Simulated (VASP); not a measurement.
# Ti4C in VASP: single point with PBE

Aim: the single point of Ti4C with PBE.

Program: VASP 6.6.1. These are calculated values, not measurements. Logs are shortened: lines on timing, memory, paths and dates and some standing lists are left out, and cuts for length are marked.

## (1) The cell of the first run

The cell holds a slab with vacuum, 5 atoms: a = 3.256 Å, b = 3.256 Å, c = 20.180 Å, α = 90.00°, β = 90.00°, γ = 90.00°.

## (2) Single point, PBE

Input file INCAR:

```
PREC     = Accurate       # precision mode
ENCUT    = 520            # plane-wave cutoff, eV
EDIFF    = 1E-6           # SCF threshold, eV
ISMEAR   = -4             # smearing method
SIGMA    = 0.1            # smearing width, eV
LREAL    = F              # projectors in reciprocal space
LASPH    = T              # aspherical terms in the spheres
NELM     = 120            # most SCF steps
ALGO     = Normal         # electronic algorithm
ISIF     = 2              # what is computed and relaxed
LWAVE    = F              # write WAVECAR
LCHARG   = F              # write CHGCAR
LDIPOL   = T            
IDIPOL   = 3            
DIPOL    = 0.5 0.5 0.342
GGA      = PE             # functional
NBANDS   = 34             # bands
GGA_COMPAT= F            
NELMDL   = -8
```

Input file KPOINTS:

```
Automatic mesh
0
Gamma
  8 8 1
  0.5 0.5 0
```

Input file POSCAR:

```
Ti4C
1.0
    3.2555055347      0.0000000000      0.0000000000
    0.0000000000      3.2555055347      0.0000000000
    0.0000000000      0.0000000000     20.1798089631
Ti C
4 1
Direct
    0.5000000000      0.5000000000      0.1982179320
    0.0000000000      0.0000000000      0.2788803788
    0.5000000000      0.5000000000      0.3551905195
    0.0000000000      0.0000000000      0.4301234456
    0.2500000000      0.5000000000      0.4485751147
```

Potentials or basis: VASP PAW PBE potentials, release 64 (Ti_sv, C).

On the command line:

```bash
$ cat potpaw_PBE.64/Ti_sv/POTCAR potpaw_PBE.64/C/POTCAR > POTCAR
$ mpirun -np 1 vasp_std > vasp.out
```

OUTCAR:

```text
PREC = Accurate
   ENCUT = 520
   EDIFF = 1E-6
   ISMEAR = -4
   LREAL = F
   LASPH = T
   NELM = 120
   ISIF = 2
   GGA = PE
   NELMDL = -8

 ion  position               nearest neighbor table
   1  0.500  0.500  0.198-   2 2.82   2 2.82   2 2.82   2 2.82
   2  0.000  0.000  0.279-   3 2.77   3 2.77   3 2.77   3 2.77   1 2.82   1 2.82   1 2.82   1 2.82

   3  0.500  0.500  0.355-   5 2.05   4 2.75   4 2.75   4 2.75   4 2.75   2 2.77   2 2.77   2 2.77
                             2 2.77
   4  0.000  0.000  0.430-   5 1.86   5 1.86   3 2.75   3 2.75   3 2.75   3 2.75
   5  0.250  0.500  0.449-   4 1.86   4 1.86   3 2.05

  LATTYP: Found a simple tetragonal cell.
 ALAT       =     3.2555055347
 C/A-ratio  =     6.1986713732

  Lattice vectors:

 A1 = (   3.2555055347,   0.0000000000,   0.0000000000)
 A2 = (   0.0000000000,   3.2555055347,   0.0000000000)
 A3 = (   0.0000000000,   0.0000000000,  20.1798089631)

Analysis of symmetry for initial positions (statically):
=====================================================================
 Subroutine PRICEL returns:
 Original cell was already a primitive cell.

 Routine SETGRP: Setting up the symmetry group for a
 simple tetragonal supercell.

 Subroutine GETGRP returns: Found  2 space group operations
 (whereof  2 operations were pure point group operations)
 out of a pool of 16 trial point group operations.

The static configuration has the point symmetry C_1h.

Analysis of symmetry for dynamics (positions and initial velocities):
=====================================================================
 Subroutine PRICEL returns:
 Original cell was already a primitive cell.

 Routine SETGRP: Setting up the symmetry group for a
 simple tetragonal supercell.

 Subroutine GETGRP returns: Found  2 space group operations
 (whereof  2 operations were pure point group operations)
 out of a pool of 16 trial point group operations.

The dynamic configuration has the point symmetry C_1h.

 Subroutine INISYM returns: Found  2 space group operations
 (whereof  2 operations are pure point group operations),
 and found     1 'primitive' translations

----------------------------------------------------------------------------------------

                                     Primitive cell

  volume of cell :     213.8720

  direct lattice vectors                    reciprocal lattice vectors
     3.255505535  0.000000000  0.000000000     0.307171955  0.000000000  0.000000000
     0.000000000  3.255505535  0.000000000     0.000000000  0.307171955  0.000000000
     0.000000000  0.000000000 20.179808963     0.000000000  0.000000000  0.049554483

  length of vectors
     3.255505535  3.255505535 20.179808963     0.307171955  0.307171955  0.049554483

  position of ions in fractional coordinates (direct lattice)
     0.500000000  0.500000000  0.198217932
     0.000000000  0.000000000  0.278880379
     0.500000000  0.500000000  0.355190519
     0.000000000  0.000000000  0.430123446
     0.250000000  0.500000000  0.448575115

  ion indices of the primitive-cell ions
   primitive index   ion index
                 1           1
                 2           2
                 3           3
                 4           4
                 5           5

----------------------------------------------------------------------------------------

 KPOINTS: Automatic mesh

Automatic generation of k-mesh.
 Grid dimensions read from file:
 generate k-points for:    8    8    1

 Generating k-lattice:

  Cartesian coordinates                     Fractional coordinates (reciprocal lattice)
     0.038396494  0.000000000  0.000000000     0.125000000  0.000000000  0.000000000
     0.000000000  0.038396494  0.000000000     0.000000000  0.125000000  0.000000000
     0.000000000  0.000000000  0.049554483     0.000000000  0.000000000  1.000000000

  Length of vectors
     0.038396494  0.038396494  0.049554483

  Shift w.r.t. Gamma in fractional coordinates (k-lattice)
     0.500000000  0.500000000  0.000000000

 TETIRR: Found    148 inequivalent tetrahedra from      384

 Subroutine IBZKPT returns following result:
 ===========================================

 Found     16 irreducible k-points:

 Following reciprocal coordinates:
            Coordinates               Weight
  0.062500  0.062500  0.000000      4.000000
  0.187500  0.062500  0.000000      4.000000
 -0.062500  0.187500  0.000000      4.000000
  0.312500  0.062500  0.000000      4.000000
 -0.062500  0.312500  0.000000      4.000000
  0.437500  0.062500  0.000000      4.000000
[... 8 lines left out ...]
 -0.312500  0.437500  0.000000      4.000000
  0.437500  0.437500  0.000000      4.000000
   k-points           NKPTS =     16   k-points in BZ     NKDIM =     16   number of bands    NBANDS=     34
   number of dos      NEDOS =    301   number of ions     NIONS =      5
   total plane-waves  NPLWV =  86400
   dimension x,y,z NGX =    24 NGY =   24 NGZ =  150
   dimension x,y,z NGXF=    48 NGYF=   48 NGZF=  300
   ions per type =               4   1
   NGX,Y,Z   is equivalent  to a cutoff of  12.26, 12.26, 12.36 a.u.
   NGXF,Y,Z  is equivalent  to a cutoff of  24.51, 24.51, 24.71 a.u.
 SYSTEM =  unknown system
   PREC   = accura    normal or accurate (medium, high low for compatibility)
   ISTART =      0    job   : 0-new  1-cont  2-samecut
   ICHARG =      2    charge: 1-file 2-atom 10-const
   ISPIN  =      1    spin polarized calculation?
   LNONCOLLINEAR =      F non collinear calculations
   LSORBIT =      F    spin-orbit coupling
   LASPH  =      T    aspherical Exc in radial PAW
   ENCUT  =  520.0 eV  38.22 Ry    6.18 a.u.   6.05  6.05 37.52*2*pi/ulx,y,z
   NELM   =    120;   NELMIN=  2; NELMDL= -8     # of ELM steps
   EDIFF  = 0.1E-05   stopping-criterion for ELM
   LREAL  =      F    real-space projection
   EDIFFG = 0.1E-04   stopping-criterion for IOM
   NSW    =      0    number of steps for IOM
   IBRION =     -1    ionic relax: 0-MD 1-quasi-New 2-CG
   NFREE  =      0    steps in history (QN), initial steepest desc. (CG)
   ISIF   =      2    stress and relaxation
   ISYM   =      2    0-nonsym 1-usesym 2-fastsym
   POTIM  = 0.5000    time-step for ionic-motion
   TEBEG  =    0.0;   TEEND  =   0.0 temperature during run
   PSTRESS=    0.0 pullay stress
   NELECT =      52.0000    total number of electrons
   NUPDOWN=      -1.0000    fix difference up-down
   EMIN   =  10.00;   EMAX   =-10.00  energy-range for DOS
   EFERMI =   0.00;   METHOD = LEGACY
   ISMEAR =    -4;   SIGMA  =   0.10  broadening in eV -4-tet -1-fermi 0-gaus
   EFERMI_NEDOS =   21; number of points for ismear=-14 and -15
   IALGO  =     38    algorithm
   IMIX   =      4    mixing-type and parameters
     AMIX     =   0.40;   BMIX     =  1.00
     AMIX_MAG =   1.60;   BMIX_MAG =  1.00
  volume/ion in A,a.u.               =      42.77       288.66
  Fermi-wavevector in a.u.,A,eV,Ry     =   1.021781  1.930887 14.204987  1.044037
  Thomas-Fermi vector in A             =   2.155425
   LORBIT       =      0    0 simple, 1 ext, 2 COOP (PROOUT), +10 PAW based schemes
   GGA     = PE    functional components
   LHFCALC =     F    Hartree Fock is set to
   AEXX    =    0.0000 exact exchange contribution
   IVDW    =     0    specifies the selected vdW correction
   LEPSILON=     F    determine dielectric tensor
   LRPA    =     F    only Hartree local field effects (RPA)
 non-spin polarized calculation
 Fermi weights with tetrahedron method witout Bloechl corrections
  energy-cutoff  :      520.00
  volume of cell :      213.87
 maximum number of plane-waves:      5814
   NGX = 13   NGY = 13   NGZ = 75

 dipolmoment           0.000000      0.000000     -0.179057 electrons x Angstroem

 number of electron      52.0000024 magnetization

 dipolmoment           0.000000      0.000000      0.086075 electrons x Angstroem

 Free energy of the ion-electron system (eV)
  ---------------------------------------------------
  ext. energy  EPLUGINS =         0.00000000
  ---------------------------------------------------
  free energy    TOTEN  =       -37.76234897 eV

  energy without entropy =      -37.76234897  energy(sigma->0) =      -37.76234897

 E-fermi :   0.2424     XC(G=0):  -4.9347

 val. band max:        0.2496585520   @ k =  -0.0625   0.1875   0.0000
 cond. band min:       0.1860757463   @ k =   0.3125   0.1875   0.0000
 fundamental gap:     -0.0635828057
 Fermi energy:         0.2424183467

 k-point     1 :       0.0625    0.0625    0.0000
  band No.  band energies     occupation
      1     -56.7423      2.00000
      2     -56.1807      2.00000
      3     -56.0438      2.00000
      4     -55.9427      2.00000
      5     -33.0903      2.00000
      6     -32.9130      2.00000
[... 26 lines left out ...]
     33       2.1936      0.00000
     34       2.3547      0.00000

 k-point     2 :       0.1875    0.0625    0.0000
  band No.  band energies     occupation
      1     -56.7385      2.00000
      2     -56.1639      2.00000
      3     -56.0443      2.00000
      4     -55.9517      2.00000
      5     -33.0934      2.00000
      6     -32.9506      2.00000
[... 26 lines left out ...]
     33       2.3200      0.00000
     34       2.4116      0.00000

 k-point     3 :      -0.0625    0.1875    0.0000
  band No.  band energies     occupation
      1     -56.7385      2.00000
      2     -56.1635      2.00000
      3     -56.0440      2.00000
      4     -55.9517      2.00000
      5     -33.0930      2.00000
      6     -32.9420      2.00000
[... 26 lines left out ...]
     33       2.3783      0.00000
     34       2.5711      0.00000

 k-point     4 :       0.3125    0.0625    0.0000
  band No.  band energies     occupation
      1     -56.7332      2.00000
      2     -56.1349      2.00000
      3     -56.0490      2.00000
      4     -55.9658      2.00000
      5     -33.0997      2.00000
      6     -33.0014      2.00000
[... 26 lines left out ...]
     33       2.3231      0.00000
     34       2.5049      0.00000

 k-point     5 :      -0.0625    0.3125    0.0000
  band No.  band energies     occupation
      1     -56.7332      2.00000
      2     -56.1338      2.00000
      3     -56.0483      2.00000
      4     -55.9659      2.00000
      5     -33.0986      2.00000
      6     -32.9936      2.00000
[... 325 lines left out ...]
 k-point    14 :       0.4375    0.3125    0.0000
  band No.  band energies     occupation
      1     -56.7230      2.00000
      2     -56.0898      2.00000
      3     -56.0589      2.00000
      4     -55.9711      2.00000
      5     -33.0766      2.00000
      6     -33.0264      2.00000
[... 26 lines left out ...]
     33       2.8056      0.00000
     34       3.0849      0.00000

 k-point    15 :      -0.3125    0.4375    0.0000
  band No.  band energies     occupation
      1     -56.7230      2.00000
      2     -56.0890      2.00000
      3     -56.0589      2.00000
      4     -55.9711      2.00000
      5     -33.0755      2.00000
      6     -33.0203      2.00000
[... 26 lines left out ...]
     33       2.4398      0.00000
     34       2.8020      0.00000

 k-point    16 :       0.4375    0.4375    0.0000
  band No.  band energies     occupation
      1     -56.7203      2.00000
      2     -56.0835      2.00000
      3     -56.0580      2.00000
      4     -55.9687      2.00000
      5     -33.0626      2.00000
      6     -33.0268      2.00000
[... 26 lines left out ...]
     33       2.7940      0.00000
     34       2.9425      0.00000

------------------------ aborting loop because EDIFF is reached ----------------------------------------

 vacuum level on the upper side and lower side of the slab       (xc-potential included)         0.516        -0.897

  FORCE on cell =-STRESS in cart. coord.  units (eV):
  Direction    XX          YY          ZZ          XY          YZ          ZX
  --------------------------------------------------------------------------------------
  -------------------------------------------------------------------------------------
  Total        0.6984175      5.9975599      1.7454314      0.0000000      0.0000000      0.9065513
  in kB        5.2320484     44.9294650     13.0755343      0.0000000      0.0000000      6.7912395
  external PRESSURE =      21.0790159 kB  Pullay stress =       0.0000000 kB

 VOLUME and BASIS-vectors are now :
 -----------------------------------------------------------------------------
  energy-cutoff  :      520.00
  volume of cell :      213.87
      direct lattice vectors                 reciprocal lattice vectors
     3.255505535  0.000000000  0.000000000     0.307171955  0.000000000  0.000000000
     0.000000000  3.255505535  0.000000000     0.000000000  0.307171955  0.000000000
     0.000000000  0.000000000 20.179808963     0.000000000  0.000000000  0.049554483

 POSITION                                       TOTAL-FORCE (eV/Angst)
 -----------------------------------------------------------------------------------
      1.62775      1.62775      4.00000        -0.076298      0.000000      0.453825
      0.00000      0.00000      5.62775         0.054928      0.000000     -0.771538
      1.62775      1.62775      7.16768         0.250773      0.000000     -1.023271
      0.00000      0.00000      8.67981        -3.174698      0.000000      1.348444
      0.81388      1.62775      9.05216         2.945294      0.000000     -0.007459
 -----------------------------------------------------------------------------------
    total drift:                               -0.000106     -0.000000     -0.000039

  FREE ENERGIE OF THE ION-ELECTRON SYSTEM (eV)
  ---------------------------------------------------
  free  energy   TOTEN  =       -37.7623489724 eV

  energy  without entropy=      -37.7623489724  energy(sigma->0) =      -37.76234897

 vacuum level on the upper side and lower side of the slab         4.881         3.387
```

It took 3.8 min on 1 thread of Intel Xeon 8481C, shared host; peak memory 0.33 GiB.

Results:

- Free energy: -37.7623 eV
- Largest force: 3.449 eV/Å
- Band gap on the k mesh: zero (bands 26 and 27 overlap by 0.58 eV)

Forces in eV/Å, atoms in the order of the input:
```
Ti  -0.076  0.000  0.454
Ti   0.055  0.000 -0.772
Ti   0.251  0.000 -1.023
Ti  -3.175  0.000  1.348
C    2.945  0.000 -0.007
```

Levels at points of the mesh, in eV from the Fermi level:
| k point | band 24 | band 25 | band 26 | band 27 | band 28 | band 29 |
| --- | --- | --- | --- | --- | --- | --- |
| (0.06, 0.06, 0.00) | -1.35 | 0.08 | 0.26 | 0.81 | 0.90 | 0.99 |

Caveat: tetrahedron occupations give inexact forces and stress in metals.
